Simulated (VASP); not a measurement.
Wanted: the native input for a VASP 6.6.1 run.

| Property | Result |
| --- | --- |
| Task | single point |
| Functional | PBEsol |
| Potentials or basis | VASP PAW PBE potentials, release 64 (In_d, Ga_d, N) |
| Cutoff | 600 eV |
| k mesh | 6 × 6 × 6 |
| Occupations | gaussian, width 0.1 eV |
| Spin | no spin polarisation |
| Dipole correction | no |
| Further INCAR settings | ALGO = Normal; EDIFF = 1e-06; NBANDS = 46 |

The structure of InGaN2 lies in POSCAR:

```
InGaN2
1.0
    0.0000003176      2.3680636215      2.3680633540
    2.3680636215      0.0000003176      2.3680633540
    9.5315277529      9.5315277529     -0.0592718426
In Ga N
2 2 4
Direct
    0.0145101300      0.0145101300     -0.0108825954
   -0.0119597997     -0.0119597997      0.2589698968
   -0.0109335992     -0.0109335992      0.5082002067
    0.0151008692      0.0151008692      0.7386743339
    0.2459889140      0.2459889140      0.0655082855
    0.2209841809      0.2209841809      0.3342618840
    0.2499605079      0.2499605079      0.5625296149
    0.2763487968      0.2763487968      0.7927383738
```

These files were run (other wordings do the same):

INCAR

```
PREC = Accurate
ENCUT = 600
EDIFF = 1E-6
ISMEAR = 0
SIGMA = 0.1
LREAL = F
LASPH = T
NELM = 120
ALGO = Normal
ISIF = 2
LWAVE = F
LCHARG = F
GGA = PS
NBANDS = 46
GGA_COMPAT = F
```

KPOINTS

```
regular mesh
0
Gamma
  6 6 6
```

Potentials or basis: VASP PAW PBE potentials, release 64 (In_d, Ga_d, N).

Run with:

```console
$ cat potpaw_PBE.64/In_d/POTCAR potpaw_PBE.64/Ga_d/POTCAR potpaw_PBE.64/N/POTCAR > POTCAR
$ mpirun -np 1 vasp_std > vasp.out
```

It gave:

```json
{
  "Pressure": "-0.1 GPa",
  "Largest force": "0.023 eV/Å",
  "Band gap on the k mesh": "0.09 eV"
}
```

Caveat: the smearing spreads over this small gap; semilocal functionals underestimate gaps, and a narrow one can read as zero; the PAW data sets were made with another functional, which shifts forces and pressure a little; spin-orbit coupling is left out, which moves the levels of the heavy elements.

Run time: 4.4 min on 1 thread of Intel(R) Xeon(R) Processor (Emerald Rapids), on a shared host, peak memory 0.38 GiB.
